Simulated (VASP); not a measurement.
# BH7C16 in VASP: notebook, part 2 of 2

VASP 6.6.1.

### Step 3. Single point, PBE

Input file INCAR:

```
PREC = Accurate ; ENCUT = 520
EDIFF = 1E-6 ; ISMEAR = 0
SIGMA = 0.05 ; LREAL = Auto
LASPH = T ; NELM = 60
ALGO = Normal ; ISIF = 2
LWAVE = F ; LCHARG = F
GGA = PE ; NBANDS = 55
```

Input file KPOINTS:

```
regular mesh
0
Gamma
  3 3 1
```

Input file POSCAR:

```
BH7C16
1.0
    5.0487420000      0.0000000000      0.0000000000
    2.5243710000      4.3723390000      0.0000000000
    0.0000000000      0.0000000000     16.6764260000
H C B
7 16 1
Direct
    0.1666667848      0.1666666285      0.0599648870
    0.6666667848      0.1666666285      0.0599648870
    0.1666666285      0.6666667429      0.0599648870
    0.6666666285      0.6666667429      0.0599648870
    1.2510552139      0.0225885962      0.3442821621
    0.3934243418      0.7083883477      0.4297761403
    0.8063028107      0.5858715438      0.3766229647
    0.1666667848      0.1666666285      0.1259262626
    0.6666667848      0.1666666285      0.1259262626
    0.1666666285      0.6666667429      0.1259262626
    0.6666666285      0.6666667429      0.1259262626
   -0.1666666285      0.3333332571      0.1568252694
    0.3333333715      0.3333332571      0.1568252694
   -0.1666667848      0.8333333715      0.1568252694
    0.3333332152      0.8333333715      0.1568252694
   -0.1681048558      0.3386503197      0.2506025572
    0.3328119659      0.3374001879      0.2575757539
   -0.1681956541      0.8407989408      0.2609240133
    0.3290486258      0.8352783259      0.2453007617
    0.0073509211      0.0065585034      0.2791432649
    0.4872577101     -0.0057065566      0.2839940644
   -0.0024003359      0.5070857955      0.2716805148
    0.5002364068      0.5141888586      0.2832677098
    0.5362676450      0.6512109422      0.3685156520
```

Potentials or basis: VASP PAW PBE potentials, release 64 (H, C, B).

Launch:

```sh
$ cat potpaw_PBE.64/H/POTCAR potpaw_PBE.64/C/POTCAR potpaw_PBE.64/B/POTCAR > POTCAR
$ mpirun -np 1 vasp_std > vasp.out
```

OUTCAR:

```text
PREC = Accurate
   ENCUT = 520
   EDIFF = 1E-6
   ISMEAR = 0
   LREAL = Auto
   LASPH = T
   NELM = 60
   ISIF = 2
   GGA = PE

 ion  position               nearest neighbor table
   1  0.167  0.167  0.060-   8 1.10
   2  0.667  0.167  0.060-   9 1.10
   3  0.167  0.667  0.060-  10 1.10
   4  0.667  0.667  0.060-  11 1.10
   5  0.251  0.023  0.344-
   6  0.393  0.708  0.430-  24 1.20
[... 501 lines left out ...]
  -------------------------------------------------------------------------------------
  Total       -4.6278531     -2.4084670     -1.3820174     -1.2449299     -0.5166379     -0.2493148
  in kB      -20.1414237    -10.4821724     -6.0148406     -5.4182060     -2.2485207     -1.0850724
  external PRESSURE =     -12.2128122 kB  Pullay stress =       0.0000000 kB

 VOLUME and BASIS-vectors are now :
 -----------------------------------------------------------------------------
  energy-cutoff  :      520.00
  volume of cell :      368.13
      direct lattice vectors                 reciprocal lattice vectors
     5.048742000  0.000000000  0.000000000     0.198069143 -0.114355268  0.000000000
     2.524371000  4.372339000  0.000000000     0.000000000  0.228710537  0.000000000
     0.000000000  0.000000000 16.676426000     0.000000000  0.000000000  0.059964887

 POSITION                                       TOTAL-FORCE (eV/Angst)
 -----------------------------------------------------------------------------------
      1.26219      0.72872      1.00000         0.048777      0.058326     -0.202007
      3.78656      0.72872      1.00000        -0.038482     -0.054276     -0.181167
      2.52437      2.91489      1.00000        -0.098375     -0.027657     -0.175431
      5.04874      2.91489      1.00000         0.100113      0.022279     -0.248580
      1.32453      0.09877      5.74140        -0.312374     -0.191369      0.246480
      3.77453      3.09731      7.16713        -0.054553     -0.081370      0.064991
[... 16 lines left out ...]
      3.82357      2.24821      4.72389         0.014475     -0.145421     -0.023724
      4.35137      2.84731      6.14552        -0.475452      0.281537      0.029194
 -----------------------------------------------------------------------------------
    total drift:                                0.008356     -0.009926     -0.067200

  FREE ENERGIE OF THE ION-ELECTRON SYSTEM (eV)
  ---------------------------------------------------
  free  energy   TOTEN  =      -170.5074198237 eV

  energy  without entropy=     -170.5074198237  energy(sigma->0) =     -170.50741982
```

Run time: 9.2 min. Hardware: 1 thread of Intel Xeon 8259CL, shared host; peak memory 0.47 GiB.

Results:

- Free energy: -170.5074 eV
- Largest force: 2.364 eV/Å
- Band gap on the k mesh: 0.68 eV (least direct gap 0.82 eV)

Forces in eV/Å, atoms in the order of the input:
```
H    0.049  0.058 -0.202
H   -0.038 -0.054 -0.181
H   -0.098 -0.028 -0.175
H    0.100  0.022 -0.249
H   -0.312 -0.191  0.246
H   -0.055 -0.081  0.065
H    0.459 -0.143 -0.025
C   -0.035  0.038  1.202
C   -0.006  0.062  1.885
C   -0.037 -0.014  1.515
C   -0.028  0.011  1.156
C   -0.025  0.181 -1.347
C    0.140 -0.009 -0.505
C   -0.188 -0.071 -0.778
C    0.086 -0.076 -2.361
C   -0.006 -0.167 -0.118
C    0.017 -0.019  0.208
C   -0.116  0.128 -0.542
C    0.119  0.075 -0.074
C    0.223 -0.012  0.450
C    0.271  0.088 -0.400
C   -0.057  0.068  0.225
C    0.014 -0.145 -0.024
B   -0.475  0.282  0.029
```

Levels at points of the mesh, in eV from the valence-band top:
| k point | band 34 | band 35 | band 36 | band 37 | band 38 | band 39 | band 40 | band 41 |
| --- | --- | --- | --- | --- | --- | --- | --- | --- |
| (0.00, 0.00, 0.00) | -1.72 | -0.71 | -0.68 | -0.14 | 0.68 | 2.65 | 3.60 | 4.26 |

Caveat: the k points lie up to 0.48 Å⁻¹ apart; there is no dipole correction, which matters where the two faces differ.

### Step 4. Single point, PBE

Input file INCAR:

```
SYSTEM = BH7C16
PREC = Accurate
ENCUT = 520
EDIFF = 1E-7
ISMEAR = 0
SIGMA = 0.05
LREAL = Auto
LASPH = .TRUE.
NELM = 100
ALGO = Normal
ISIF = 2
LWAVE = .FALSE.
LCHARG = .FALSE.
GGA = PE
NBANDS = 55
```

Input file KPOINTS:

```
Automatic mesh
0
G
  3 3 1
  0 0 0
```

Input file POSCAR:

```
BH7C16
1.0
    5.0487420000      0.0000000000      0.0000000000
    2.5243710000      4.3723390000      0.0000000000
    0.0000000000      0.0000000000     16.6764260000
H C B
7 16 1
Direct
    0.1666667848      0.1666666285      0.0599648870
    0.6666667848      0.1666666285      0.0599648870
    0.1666666285      0.6666667429      0.0599648870
    0.6666666285      0.6666667429      0.0599648870
    1.4825103512      0.0058655104      0.3472883818
    0.3297277983      0.6741791979      0.4208473086
    0.8005791020      0.3958576862      0.4023270334
    0.1666667848      0.1666666285      0.1259262626
    0.6666667848      0.1666666285      0.1259262626
    0.1666666285      0.6666667429      0.1259262626
    0.6666666285      0.6666667429      0.1259262626
   -0.1666666285      0.3333332571      0.1568252694
    0.3333333715      0.3333332571      0.1568252694
   -0.1666667848      0.8333333715      0.1568252694
    0.3333334133      0.8333333715      0.1568252694
   -0.1711798256      0.3371666744      0.2531899821
    0.3256325501      0.3404575903      0.2521712986
   -0.1739510925      0.8390447310      0.2537615074
    0.3249922027      0.8387313975      0.2506513086
   -0.0095844465      0.0063494619      0.2715782746
    0.4881184492      0.0072896909      0.2810401341
   -0.0098893576      0.5074277178      0.2712301185
    0.4968884917      0.5054729288      0.2834953964
    0.5423784946      0.5239344433      0.3769019813
```

Potentials or basis: VASP PAW PBE potentials, release 64 (H, C, B).

Launch:

```sh
$ cat potpaw_PBE.64/H/POTCAR potpaw_PBE.64/C/POTCAR potpaw_PBE.64/B/POTCAR > POTCAR
$ mpirun -np 1 vasp_std > vasp.out
```

OUTCAR:

```text
SYSTEM = BH7C16
   PREC = Accurate
   ENCUT = 520
   EDIFF = 1E-7
   ISMEAR = 0
   LREAL = Auto
   LASPH = .TRUE.
   NELM = 100
   ISIF = 2
   GGA = PE

 ion  position               nearest neighbor table
   1  0.167  0.167  0.060-   8 1.10
   2  0.667  0.167  0.060-   9 1.10
   3  0.167  0.667  0.060-  10 1.10
   4  0.667  0.667  0.060-  11 1.10
   5  0.483  0.006  0.347-  21 1.11
   6  0.330  0.674  0.421-  24 1.20
   7  0.801  0.396  0.402-  24 1.21
   8  0.167  0.167  0.126-   1 1.10  13 1.55  15 1.55  12 1.55
   9  0.667  0.167  0.126-   2 1.10  12 1.55  14 1.55  13 1.55
  10  0.167  0.667  0.126-   3 1.10  14 1.55  15 1.55  13 1.55
  11  0.667  0.667  0.126-   4 1.10  15 1.55  14 1.55  12 1.55
  12  0.833  0.333  0.157-   9 1.55   8 1.55  11 1.55  16 1.61
  13  0.333  0.333  0.157-   8 1.55   9 1.55  10 1.55  17 1.59
  14  0.833  0.833  0.157-  11 1.55   9 1.55  10 1.55  18 1.62
  15  0.333  0.833  0.157-  11 1.55   8 1.55  10 1.55  19 1.57
  16  0.829  0.337  0.253-  20 1.48  22 1.48  23 1.54  12 1.61
  17  0.326  0.340  0.252-  22 1.50  21 1.53  23 1.56  13 1.59
  18  0.826  0.839  0.254-  22 1.48  20 1.48  21 1.55  14 1.62
  19  0.325  0.839  0.251-  20 1.50  21 1.54  23 1.56  15 1.57
  20  0.990  0.006  0.272-  16 1.48  18 1.48  19 1.50
  21  0.488  0.007  0.281-   5 1.11  17 1.53  19 1.54  18 1.55
  22  0.990  0.507  0.271-  18 1.48  16 1.48  17 1.50
  23  0.497  0.505  0.283-  16 1.54  19 1.56  17 1.56  24 1.58
  24  0.542  0.524  0.377-   6 1.20   7 1.21  23 1.58

  LATTYP: Found a hexagonal cell.
 ALAT       =     5.0487421480
 C/A-ratio  =     3.3030853055

  Lattice vectors:

 A1 = (  -2.5243710000,  -4.3723390000,   0.0000000000)
 A2 = (   5.0487420000,   0.0000000000,   0.0000000000)
 A3 = (   0.0000000000,   0.0000000000,  16.6764260000)

Analysis of symmetry for initial positions (statically):
=====================================================================
[... 171 lines left out ...]
  Thomas-Fermi vector in A             =   2.088158
   LORBIT       =      0    0 simple, 1 ext, 2 COOP (PROOUT), +10 PAW based schemes
   GGA     = PE    functional components
   LHFCALC =     F    Hartree Fock is set to
   AEXX    =    0.0000 exact exchange contribution
   IVDW    =     0    specifies the selected vdW correction
   LEPSILON=     F    determine dielectric tensor
   LRPA    =     F    only Hartree local field effects (RPA)
 non-spin polarized calculation
 Gauss-broadening in eV      SIGMA  =   0.05
  energy-cutoff  :      520.00
  volume of cell :      368.13
 maximum number of plane-waves:      9916
 NGX is ok and might be reduce to    40

 number of electron      74.0000002 magnetization

 Free energy of the ion-electron system (eV)
  ---------------------------------------------------
  ext. energy  EPLUGINS =         0.00000000
  ---------------------------------------------------
  free energy    TOTEN  =      -172.72194519 eV

  energy without entropy =     -172.72185863  energy(sigma->0) =     -172.72190191

 E-fermi :   0.3532     XC(G=0):  -5.2101

 val. band max:        0.2419998213   @ k =  -0.3333   0.3333   0.0000
 cond. band min:       0.4570342266   @ k =   0.0000   0.0000   0.0000
 fundamental gap:      0.2150344052
 Fermi energy:         0.3532062772

 k-point     1 :       0.0000    0.0000    0.0000
  band No.  band energies     occupation
      1     -20.6752      2.00000
      2     -17.9362      2.00000
      3     -15.5240      2.00000
      4     -15.4710      2.00000
      5     -15.3486      2.00000
      6     -14.4108      2.00000
[... 249 lines left out ...]
     48       6.7699      0.00000
     49       6.9865      0.00000
 [bands above 49 left out]

------------------------ aborting loop because EDIFF is reached ----------------------------------------

  FORCE on cell =-STRESS in cart. coord.  units (eV):
  Direction    XX          YY          ZZ          XY          YZ          ZX
  --------------------------------------------------------------------------------------
  -------------------------------------------------------------------------------------
  Total        0.0887777      2.3178311     -1.5013753      1.2291127     -1.2304994     -0.2594757
  in kB        0.3863800     10.0877051     -6.5343121      5.3493659     -5.3554010     -1.1292948
  external PRESSURE =       1.3132577 kB  Pullay stress =       0.0000000 kB

 VOLUME and BASIS-vectors are now :
 -----------------------------------------------------------------------------
  energy-cutoff  :      520.00
  volume of cell :      368.13
      direct lattice vectors                 reciprocal lattice vectors
     5.048742000  0.000000000  0.000000000     0.198069143 -0.114355268  0.000000000
     2.524371000  4.372339000  0.000000000     0.000000000  0.228710537  0.000000000
     0.000000000  0.000000000 16.676426000     0.000000000  0.000000000  0.059964887

 POSITION                                       TOTAL-FORCE (eV/Angst)
 -----------------------------------------------------------------------------------
      1.26219      0.72872      1.00000        -0.005929      0.026651     -0.126955
      3.78656      0.72872      1.00000         0.042348      0.009094     -0.113096
      2.52437      2.91489      1.00000        -0.042459      0.023837     -0.139280
      5.04874      2.91489      1.00000         0.018814     -0.038367     -0.115018
      2.45088      0.02565      5.79153         0.150698     -0.020151      0.051617
      3.36659      2.94774      7.01823        -0.039378      0.005729     -0.007501
[... 16 lines left out ...]
      3.78466      2.21010      4.72769        -0.037107      0.026462     -0.070023
      4.06093      2.29082      6.28538        -0.094495     -0.192617      0.156808
 -----------------------------------------------------------------------------------
    total drift:                                0.017448     -0.001160     -0.068236

  FREE ENERGIE OF THE ION-ELECTRON SYSTEM (eV)
  ---------------------------------------------------
  free  energy   TOTEN  =      -172.7219451929 eV

  energy  without entropy=     -172.7218586264  energy(sigma->0) =     -172.72190191
```

OSZICAR:

```text
N       E                     dE             d eps       ncg     rms          rms(c)
DAV:   1     0.490115975923E+03    0.49012E+03   -0.32261E+04   550   0.113E+03
DAV:   2    -0.116725908123E+03   -0.60684E+03   -0.57660E+03   765   0.267E+02
DAV:   3    -0.180616281757E+03   -0.63890E+02   -0.63328E+02   668   0.877E+01
[... 19 lines left out ...]
DAV:  23    -0.172721944330E+03   -0.42383E-05   -0.30337E-07   508   0.127E-03    0.326E-04
DAV:  24    -0.172721944842E+03   -0.51285E-06   -0.43292E-08   476   0.544E-04    0.166E-04
DAV:  25    -0.172721945014E+03   -0.17143E-06   -0.22248E-08   460   0.364E-04    0.732E-05
DAV:  26    -0.172721945124E+03   -0.10963E-06   -0.32644E-09   468   0.183E-04    0.354E-05
DAV:  27    -0.172721945193E+03   -0.69399E-07   -0.27217E-09   468   0.136E-04
   1 F= -.17272195E+03 E0= -.17272190E+03  d E =-.865665E-04
```

It took 11 min on 1 thread of Intel Xeon 8259CL, shared host; peak memory 0.47 GiB.

Results:

```yaml
Free_energy: -172.7219 eV
Largest_force: 1.556 eV/Å
Band_gap_on_the_k_mesh: 0.21 eV (least direct gap 0.57 eV)
```

Forces on the atoms (eV/Å):
```
H   -0.006  0.027 -0.127
H    0.042  0.009 -0.113
H   -0.042  0.024 -0.139
H    0.019 -0.038 -0.115
H    0.151 -0.020  0.052
H   -0.039  0.006 -0.008
H   -0.053 -0.128  0.074
C    0.013 -0.002  1.323
C   -0.104  0.003  1.304
C    0.016 -0.014  1.321
C   -0.045  0.100  1.276
C    0.135 -0.069 -1.548
C    0.249  0.133 -0.774
C   -0.267  0.200 -1.509
C    0.052 -0.088 -1.038
C    0.045 -0.016 -0.057
C    0.001  0.007 -0.023
C   -0.060  0.018 -0.046
C   -0.023 -0.019  0.004
C    0.008  0.032 -0.024
C    0.063  0.031 -0.014
C   -0.024 -0.026  0.097
C   -0.037  0.026 -0.070
B   -0.094 -0.193  0.157
```

Caveat: the k points lie up to 0.48 Å⁻¹ apart; there is no dipole correction, which matters where the two faces differ.

### Step 5. Summary

| cell | gap on the mesh (eV) | largest force (eV/Å) |
| --- | --- | --- |
| as given, atomic positions A | 0.25 | 1.60 |
| as given, atomic positions B | 0.68 | 2.36 |
| as given, atomic positions C | 0.21 | 1.56 |

Alike in all rows: task single point; level PBE; potentials or basis VASP PAW PBE potentials, release 64 (H, C, B); no spin polarisation; k mesh 3 × 3 × 1; cutoff (eV) 520; smearing gaussian 0.05 eV.

Caveats: all runs use coarse meshes; there is no dipole correction, which matters where the two faces differ.

Total energies depend on the potentials used, so only differences within one code and one set of settings carry meaning.
